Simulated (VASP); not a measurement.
# CmSb (Fm-3m) in VASP: further runs

Runs on CmSb. Level: PBEsol. Tasks: single point.

All numbers are computed with VASP 6.6.1; they aren't measurements. Logs are shortened: lines on timing, memory, paths and dates and some standing lists are left out, and cuts for length are marked.

## (1) The cell of the first run

The structure is cubic, space group Fm-3m (No. 225). Conventional cell: a = 6.203 Å, b = 6.203 Å, c = 6.203 Å, α = 90.00°, β = 90.00°, γ = 90.00°. Cm (site symmetry m-3m) has 6 Sb at 3.10 Å within 4.1 Å. Within 4.1 Å of Sb (site symmetry m-3m) lie 6 Cm at 3.10 Å.

## (2) Single point, PBEsol, collinear spin

INCAR

```
SYSTEM = CmSb
ALGO = Normal
EDIFF = 1E-6
ENCUT = 520
GGA = PS
ISIF = 2
ISMEAR = 0
ISPIN = 2
LASPH = .TRUE.
LCHARG = .FALSE.
LMAXMIX = 6
LORBIT = 11
LREAL = .FALSE.
LWAVE = .FALSE.
MAGMOM = 7.42 0
NBANDS = 22
NELM = 150
PREC = Accurate
SIGMA = 0.05
```

KPOINTS

```
k-points
0
G
  8 8 8
  0 0 0
```

POSCAR

```
CmSb
1.0
    0.0000000000      3.1014071337      3.1014071337
    3.1014071337      0.0000000000      3.1014071337
    3.1014071337      3.1014071337      0.0000000000
Cm Sb
1 1
Direct
    0.5000000000      0.5000000000      0.5000000000
    0.0000000000      0.0000000000      0.0000000000
```

Potentials or basis: VASP PAW PBE potentials, release 64 (Cm, Sb).

Launch:

```bash
> cat potpaw_PBE.64/Cm/POTCAR potpaw_PBE.64/Sb/POTCAR > POTCAR
> mpirun -np 1 vasp_std > vasp.out
```

OUTCAR:

```text
SYSTEM = CmSb
   EDIFF = 1E-6
   ENCUT = 520
   GGA = PS
   ISIF = 2
   ISMEAR = 0
   ISPIN = 2
   LASPH = .TRUE.
   LORBIT = 11
   LREAL = .FALSE.
   NELM = 150
   PREC = Accurate

 ion  position               nearest neighbor table
   1  0.500  0.500  0.500-   2 3.10   2 3.10   2 3.10   2 3.10   2 3.10   2 3.10
   2  0.000  0.000  0.000-   1 3.10   1 3.10   1 3.10   1 3.10   1 3.10   1 3.10

  LATTYP: Found a face centered cubic cell.
 ALAT       =     6.2028142674

  Lattice vectors:

 A1 = (   0.0000000000,   3.1014071337,   3.1014071337)
 A2 = (   3.1014071337,   0.0000000000,   3.1014071337)
 A3 = (   3.1014071337,   3.1014071337,   0.0000000000)

Analysis of symmetry for initial positions (statically):
=====================================================================
 Subroutine PRICEL returns:
 Original cell was already a primitive cell.

 Routine SETGRP: Setting up the symmetry group for a
 face centered cubic supercell.

 Subroutine GETGRP returns: Found 48 space group operations
 (whereof 48 operations were pure point group operations)
 out of a pool of 48 trial point group operations.

The static configuration has the point symmetry O_h .

Analysis of symmetry for dynamics (positions and initial velocities):
=====================================================================
 Subroutine PRICEL returns:
 Original cell was already a primitive cell.

 Routine SETGRP: Setting up the symmetry group for a
 face centered cubic supercell.

 Subroutine GETGRP returns: Found 48 space group operations
 (whereof 48 operations were pure point group operations)
 out of a pool of 48 trial point group operations.

The dynamic configuration has the point symmetry O_h .

Analysis of structural, dynamic, and magnetic symmetry:
=====================================================================
 Subroutine PRICEL returns:
 Original cell was already a primitive cell.

 Routine SETGRP: Setting up the symmetry group for a
 face centered cubic supercell.

 Subroutine GETGRP returns: Found 48 space group operations
 (whereof 48 operations were pure point group operations)
 out of a pool of 48 trial point group operations.

The overall configuration has the point symmetry O_h .

 Subroutine INISYM returns: Found 48 space group operations
 (whereof 48 operations are pure point group operations),
 and found     1 'primitive' translations

----------------------------------------------------------------------------------------

                                     Primitive cell

  volume of cell :      59.6632

  direct lattice vectors                    reciprocal lattice vectors
     0.000000000  3.101407134  3.101407134    -0.161217144  0.161217144  0.161217144
     3.101407134  0.000000000  3.101407134     0.161217144 -0.161217144  0.161217144
     3.101407134  3.101407134  0.000000000     0.161217144  0.161217144 -0.161217144

  length of vectors
     4.386052031  4.386052031  4.386052031     0.279236284  0.279236284  0.279236284

  position of ions in fractional coordinates (direct lattice)
     0.500000000  0.500000000  0.500000000
     0.000000000  0.000000000  0.000000000

  ion indices of the primitive-cell ions
   primitive index   ion index
                 1           1
                 2           2

----------------------------------------------------------------------------------------

 KPOINTS: k-points

Automatic generation of k-mesh.
 Grid dimensions read from file:
 generate k-points for:    8    8    8

 Generating k-lattice:

  Cartesian coordinates                     Fractional coordinates (reciprocal lattice)
    -0.020152143  0.020152143  0.020152143     0.125000000  0.000000000  0.000000000
     0.020152143 -0.020152143  0.020152143     0.000000000  0.125000000  0.000000000
     0.020152143  0.020152143 -0.020152143     0.000000000  0.000000000  0.125000000

  Length of vectors
     0.034904536  0.034904536  0.034904536

  Shift w.r.t. Gamma in fractional coordinates (k-lattice)
     0.000000000  0.000000000  0.000000000

 Subroutine IBZKPT returns following result:
 ===========================================

 Found     29 irreducible k-points:

 Following reciprocal coordinates:
            Coordinates               Weight
  0.000000  0.000000  0.000000      1.000000
  0.125000  0.000000  0.000000      8.000000
  0.250000  0.000000  0.000000      8.000000
  0.375000  0.000000  0.000000      8.000000
  0.500000  0.000000  0.000000      4.000000
  0.125000  0.125000  0.000000      6.000000
[... 16 lines left out ...]
  0.500000  0.250000  0.125000     48.000000
 -0.375000  0.250000  0.125000     24.000000
 [... further k-points ...]
   k-points           NKPTS =     29   k-points in BZ     NKDIM =     29   number of bands    NBANDS=     22
   number of dos      NEDOS =    301   number of ions     NIONS =      2
   total plane-waves  NPLWV =  46656
   dimension x,y,z NGX =    36 NGY =   36 NGZ =   36
   dimension x,y,z NGXF=    72 NGYF=   72 NGZF=   72
   ions per type =               1   1
   NGX,Y,Z   is equivalent  to a cutoff of  13.65, 13.65, 13.65 a.u.
   NGXF,Y,Z  is equivalent  to a cutoff of  27.29, 27.29, 27.29 a.u.
 SYSTEM =  CmSb
   PREC   = accura    normal or accurate (medium, high low for compatibility)
   ISTART =      0    job   : 0-new  1-cont  2-samecut
   ICHARG =      2    charge: 1-file 2-atom 10-const
   ISPIN  =      2    spin polarized calculation?
   LNONCOLLINEAR =      F non collinear calculations
   LSORBIT =      F    spin-orbit coupling
   LASPH  =      T    aspherical Exc in radial PAW
   ENCUT  =  520.0 eV  38.22 Ry    6.18 a.u.   8.16  8.16  8.16*2*pi/ulx,y,z
   NELM   =    150;   NELMIN=  2; NELMDL= -5     # of ELM steps
   EDIFF  = 0.1E-05   stopping-criterion for ELM
   LREAL  =      F    real-space projection
   EDIFFG = 0.1E-04   stopping-criterion for IOM
   NSW    =      0    number of steps for IOM
   IBRION =     -1    ionic relax: 0-MD 1-quasi-New 2-CG
   NFREE  =      0    steps in history (QN), initial steepest desc. (CG)
   ISIF   =      2    stress and relaxation
   ISYM   =      2    0-nonsym 1-usesym 2-fastsym
   POTIM  = 0.5000    time-step for ionic-motion
   TEBEG  =    0.0;   TEEND  =   0.0 temperature during run
   PSTRESS=    0.0 pullay stress
   NELECT =      23.0000    total number of electrons
   NUPDOWN=      -1.0000    fix difference up-down
   EMIN   =  10.00;   EMAX   =-10.00  energy-range for DOS
   EFERMI =   0.00;   METHOD = LEGACY
   ISMEAR =     0;   SIGMA  =   0.05  broadening in eV -4-tet -1-fermi 0-gaus
   EFERMI_NEDOS =   21; number of points for ismear=-14 and -15
   IALGO  =     38    algorithm
   IMIX   =      4    mixing-type and parameters
     AMIX     =   0.40;   BMIX     =  1.00
     AMIX_MAG =   1.60;   BMIX_MAG =  1.00
  volume/ion in A,a.u.               =      29.83       201.31
  Fermi-wavevector in a.u.,A,eV,Ry     =   1.191467  2.251546 19.314742  1.419593
  Thomas-Fermi vector in A             =   2.327528
   LORBIT       =     11    0 simple, 1 ext, 2 COOP (PROOUT), +10 PAW based schemes
   GGA     = PS    functional components
   LHFCALC =     F    Hartree Fock is set to
   AEXX    =    0.0000 exact exchange contribution
   IVDW    =     0    specifies the selected vdW correction
   LEPSILON=     F    determine dielectric tensor
   LRPA    =     F    only Hartree local field effects (RPA)
 spin polarized calculation
 Gauss-broadening in eV      SIGMA  =   0.05
  energy-cutoff  :      520.00
  volume of cell :       59.66
 maximum number of plane-waves:      1639
 NGX is ok and might be reduce to    36
   NGX = 17   NGY = 17   NGZ = 17

 number of electron      23.0000000 magnetization       6.9655356

 Free energy of the ion-electron system (eV)
  ---------------------------------------------------
  ext. energy  EPLUGINS =         0.00000000
  ---------------------------------------------------
  free energy    TOTEN  =       -24.55969303 eV

  energy without entropy =      -24.55914189  energy(sigma->0) =      -24.55941746

 E-fermi :   8.0978     XC(G=0): -10.4269

 val. band max:        8.0973984563   @ k =   0.1250   0.0000   0.0000
 cond. band min:       8.2252706046   @ k =   0.5000   0.3750   0.0000
 fundamental gap:      0.1278721483
 Fermi energy:         8.0978172643

 spin component 1

 k-point     1 :       0.0000    0.0000    0.0000
  band No.  band energies     occupation
      1     -43.9689      1.00000
      2     -13.7375      1.00000
      3     -13.7375      1.00000
      4     -13.7375      1.00000
      5      -2.0613      1.00000
      6       5.0391      1.00000
[... 14 lines left out ...]
     21      11.3226      0.00000
     22      14.7840      0.00000

 k-point     2 :       0.1250    0.0000    0.0000
  band No.  band energies     occupation
      1     -43.9685      1.00000
      2     -13.7675      1.00000
      3     -13.7388      1.00000
      4     -13.7388      1.00000
      5      -1.8546      1.00000
      6       4.9714      1.00000
[... 14 lines left out ...]
     21      12.6335      0.00000
     22      15.3350      0.00000

 k-point     3 :       0.2500    0.0000    0.0000
  band No.  band energies     occupation
      1     -43.9676      1.00000
      2     -13.8385      1.00000
      3     -13.7420      1.00000
      4     -13.7420      1.00000
      5      -1.2907      1.00000
      6       4.6594      1.00000
[... 14 lines left out ...]
     21      14.2949      0.00000
     22      15.9383      0.00000
[... 476 lines left out ...]
 k-point    23 :       0.5000    0.2500    0.1250
  band No.  band energies     occupation
      1     -43.9661      1.00000
      2     -13.8856      1.00000
      3     -13.7960      1.00000
      4     -13.7589      1.00000
      5      -0.5488      1.00000
      6       4.1887      1.00000
[... 14 lines left out ...]
     21      15.1426      0.00000
     22      16.2817      0.00000

 k-point    24 :      -0.3750    0.2500    0.1250
  band No.  band energies     occupation
      1     -43.9658      1.00000
      2     -13.9023      1.00000
      3     -13.7981      1.00000
      4     -13.7649      1.00000
      5      -0.3392      1.00000
      6       4.0155      1.00000
[... 14 lines left out ...]
     21      14.5424      0.00000
     22      17.0624      0.00000

 [... further k-points ...]

 spin component 2

 k-point     1 :       0.0000    0.0000    0.0000
  band No.  band energies     occupation
      1     -40.3280      1.00000
      2     -11.0800      1.00000
      3     -11.0800      1.00000
      4     -11.0800      1.00000
      5      -1.9570      1.00000
      6       7.6349      1.00000
[... 14 lines left out ...]
     21      11.7834      0.00000
     22      15.3695      0.00000

 k-point     2 :       0.1250    0.0000    0.0000
  band No.  band energies     occupation
      1     -40.3274      1.00000
      2     -11.1261      1.00000
      3     -11.0815      1.00000
      4     -11.0815      1.00000
      5      -1.7402      1.00000
      6       6.9666      1.00000
[... 14 lines left out ...]
     21      13.0615      0.00000
     22      15.9415      0.00000

 k-point     3 :       0.2500    0.0000    0.0000
  band No.  band energies     occupation
      1     -40.3261      1.00000
      2     -11.2333      1.00000
      3     -11.0852      1.00000
      4     -11.0852      1.00000
      5      -1.1574      1.00000
      6       5.5604      1.00000
[... 14 lines left out ...]
     21      14.7558      0.00000
     22      16.7567      0.00000
[... 476 lines left out ...]
 k-point    23 :       0.5000    0.2500    0.1250
  band No.  band energies     occupation
      1     -40.3240      1.00000
      2     -11.3001      1.00000
      3     -11.1620      1.00000
      4     -11.1085      1.00000
      5      -0.4459      1.00000
      6       4.6179      1.00000
[... 14 lines left out ...]
     21      15.8767      0.00000
     22      17.2225      0.00000

 k-point    24 :      -0.3750    0.2500    0.1250
  band No.  band energies     occupation
      1     -40.3236      1.00000
      2     -11.3239      1.00000
      3     -11.1646      1.00000
      4     -11.1172      1.00000
      5      -0.2486      1.00000
      6       4.4146      1.00000
[... 14 lines left out ...]
     21      15.3616      0.00000
     22      17.8084      0.00000

 [... further k-points ...]

------------------------ aborting loop because EDIFF is reached ----------------------------------------

  FORCE on cell =-STRESS in cart. coord.  units (eV):
  Direction    XX          YY          ZZ          XY          YZ          ZX
  --------------------------------------------------------------------------------------
  -------------------------------------------------------------------------------------
  Total       -0.2638351     -0.2638351     -0.2638351      0.0000000      0.0000000      0.0000000
  in kB       -7.0849499     -7.0849499     -7.0849499      0.0000000      0.0000000      0.0000000
  external PRESSURE =      -7.0849499 kB  Pullay stress =       0.0000000 kB

 VOLUME and BASIS-vectors are now :
 -----------------------------------------------------------------------------
  energy-cutoff  :      520.00
  volume of cell :       59.66
      direct lattice vectors                 reciprocal lattice vectors
     0.000000000  3.101407134  3.101407134    -0.161217144  0.161217144  0.161217144
     3.101407134  0.000000000  3.101407134     0.161217144 -0.161217144  0.161217144
     3.101407134  3.101407134  0.000000000     0.161217144  0.161217144 -0.161217144

 POSITION                                       TOTAL-FORCE (eV/Angst)
 -----------------------------------------------------------------------------------
      3.10141      3.10141      3.10141        -0.000000     -0.000000     -0.000000
      0.00000      0.00000      0.00000         0.000000      0.000000      0.000000
 -----------------------------------------------------------------------------------
    total drift:                                0.000000      0.000000      0.000000

  FREE ENERGIE OF THE ION-ELECTRON SYSTEM (eV)
  ---------------------------------------------------
  free  energy   TOTEN  =       -24.5596930297 eV

  energy  without entropy=      -24.5591418864  energy(sigma->0) =      -24.55941746

 total charge

# of ion       s       p       d       f       tot
--------------------------------------------------
    1        2.158   6.221   0.745   6.992  16.117
    2        1.122   1.438   0.018   0.000   2.579
--------------------------------------------------
tot          3.280   7.660   0.763   6.992  18.696

 magnetization (x)

# of ion       s       p       d       f       tot
--------------------------------------------------
    1        0.019  -0.105   0.159   6.658   6.731
    2       -0.012  -0.073   0.007   0.000  -0.078
--------------------------------------------------
tot          0.007  -0.179   0.166   6.658   6.653
```

Run time: 2.7 min. Hardware: 1 thread of AMD EPYC 9R45 (Zen 5), shared host; peak memory 0.27 GiB.

What came out:

```yaml
Free_energy: -24.5597 eV
Pressure: -0.7 GPa
Band_gap_on_the_k_mesh: zero (filled and empty bands overlap)
Net_moment: 6.97 μB per cell
Site_moments: Cm +6.73; Sb -0.08 μB
Valence_electrons_inside_the_program's_atomic_spheres: Cm 16.12; Sb 2.58
```

Caveat: the magnetic or orbital state may not be the lowest; the PAW data sets were made with another functional, which shifts forces and pressure a little; spin-orbit coupling is left out, which moves the levels of the heavy elements.

## (3) Single point, PBEsol, collinear spin

This run uses another cell than the first one, of 38.88 Å³/atom.

INCAR

```
SYSTEM = CmSb
  PREC = Accurate
  ENCUT = 520
  EDIFF = 1E-6
  ISMEAR = 0
  SIGMA = 0.05
  LREAL = .False.
  LASPH = .True.
  NELM = 150
  ALGO = Fast
  ISIF = 2
  LWAVE = .False.
  LCHARG = .True.
  ISPIN = 2
  MAGMOM = 7 0
  LORBIT = 11
  LMAXMIX = 6
  GGA = PS
  LELF = .True.
  LVHAR = .True.
  NBANDS = 22
```

KPOINTS

```
regular mesh
0
Gamma
  6 6 6
  0 0 0
```

POSCAR

```
CmSb
1.0
    0.0000000000      3.3875940035      3.3875940035
    3.3875940035      0.0000000000      3.3875940035
    3.3875940035      3.3875940035      0.0000000000
Cm Sb
1 1
Direct
    0.5000000000      0.5000000000      0.5000000000
    0.0000000000      0.0000000000      0.0000000000
```

Potentials or basis: VASP PAW PBE potentials, release 64 (Cm, Sb).

Launch:

```bash
> cat potpaw_PBE.64/Cm/POTCAR potpaw_PBE.64/Sb/POTCAR > POTCAR
> mpirun -np 1 vasp_std > vasp.out
```

Wall time 2.9 min (1 thread of AMD EPYC 9R45 (Zen 5), shared host); peak memory 0.26 GiB.

It converged, with:

```yaml
Free_energy: -23.8077 eV
Pressure: -9.6 GPa
Band_gap_on_the_k_mesh: zero (filled and empty bands overlap)
Net_moment: 7.00 μB per cell
Site_moments: Cm +6.73; Sb -0.06 μB
Valence_electrons_inside_the_program's_atomic_spheres: Cm 15.88; Sb 2.46
```

Levels at points of the mesh, in eV from the Fermi level:
Spin up:
```tsv
k point	band 13	band 14	band 15	band 16	band 17	band 18
(0.00, 0.00, 0.00)	0.74	0.74	0.97	0.97	0.97	1.34
(0.50, 0.00, 0.00)	-3.16	-1.57	-1.57	2.41	2.56	2.56
(0.50, 0.50, 0.00)	-0.37	-0.37	-0.27	0.90	2.25	3.17
```
Spin down:
```
           k point  band 4  band 5  band 6  band 7  band 8  band 9  band 10  band 11  band 12  band 13
(0.00, 0.00, 0.00)  -19.67   -9.03   -0.40   -0.40   -0.40    0.45     0.65     0.65     0.65     1.67
(0.50, 0.00, 0.00)  -19.67   -8.01   -3.49   -1.27   -1.27    0.45     0.50     0.50     0.59     0.59
(0.50, 0.50, 0.00)  -19.70   -8.28   -1.93   -0.78   -0.78    0.40     0.55     0.57     0.57     1.06
```

Caveat: the magnetic or orbital state may not be the lowest; the cell stands under tension; the PAW data sets were made with another functional, which shifts forces and pressure a little; spin-orbit coupling is left out, which moves the levels of the heavy elements.

The gap in the log of VASP goes by the Fermi energy; the results here count the filled bands.